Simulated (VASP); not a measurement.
Set up this calculation in VASP 6.6.1, as the native input.

* Task: single point
* Functional: PBE
* Dispersion: D3(BJ)
* Potentials or basis: VASP PAW PBE potentials, release 64 (Pt, S)
* Cutoff: 400 eV
* k mesh: 12 × 12 × 1
* Occupations: gaussian, width 0.1 eV
* Spin: no spin polarisation
* Dipole correction: yes
* Further INCAR settings: ALGO = Normal; EDIFF = 1e-06; NBANDS = 31; NELMDL = -8

The structure of PtS2 lies in POSCAR:

```
PtS2
1.0
    3.4284635896      0.0000000000      0.0000000000
   -1.7142317948      2.9691365645      0.0000000000
    0.0000000000      0.0000000000     23.1690059799
Pt S
2 4
Direct
    0.0000000000      0.0000000000      0.2553951387
    1.3333333333      0.6666666667      0.5270728703
    0.3333333333      0.6666666667      0.3165652854
    0.3333333333      0.6666666667      0.1942249920
    1.0000000000      0.0000000000      0.5882430171
    1.0000000000      0.0000000000      0.4659027236
```

This cell differs from its parent crystal: layers slid over each other.

These files were run (other wordings do the same):

INCAR

```
SYSTEM = PtS2
PREC = Accurate
ENCUT = 400
EDIFF = 1E-6
ISMEAR = 0
SIGMA = 0.1
LREAL = .False.
LASPH = .True.
NELM = 120
ALGO = Normal
ISIF = 2
LWAVE = .False.
LCHARG = .False.
LDIPOL = .True.
IDIPOL = 3
DIPOL = 0.5 0.5 0.391
GGA = PE
IVDW = 12
NBANDS = 31
GGA_COMPAT = .False.
NELMDL = -8
```

KPOINTS

```
regular mesh
0
Gamma
  12 12 1
  0 0 0
```

Potentials or basis: VASP PAW PBE potentials, release 64 (Pt, S).

Launch:

```bash
$ cat potpaw_PBE.64/Pt/POTCAR potpaw_PBE.64/S/POTCAR > POTCAR
$ mpirun -np 1 vasp_std > vasp.out
```

It gave:

* Largest force: 0.353 eV/Å
* Band gap on the k mesh: zero (bands 22 and 23 overlap by 0.70 eV)
* Dispersion energy per atom: -0.321 eV

Caveat: the cell differs from its parent crystal (layers slid over each other); spin-orbit coupling is left out, which moves the levels of the heavy elements.

It took 2.2 min on 1 thread of Intel Xeon 8481C, with other jobs on the host, peak memory 0.33 GiB.
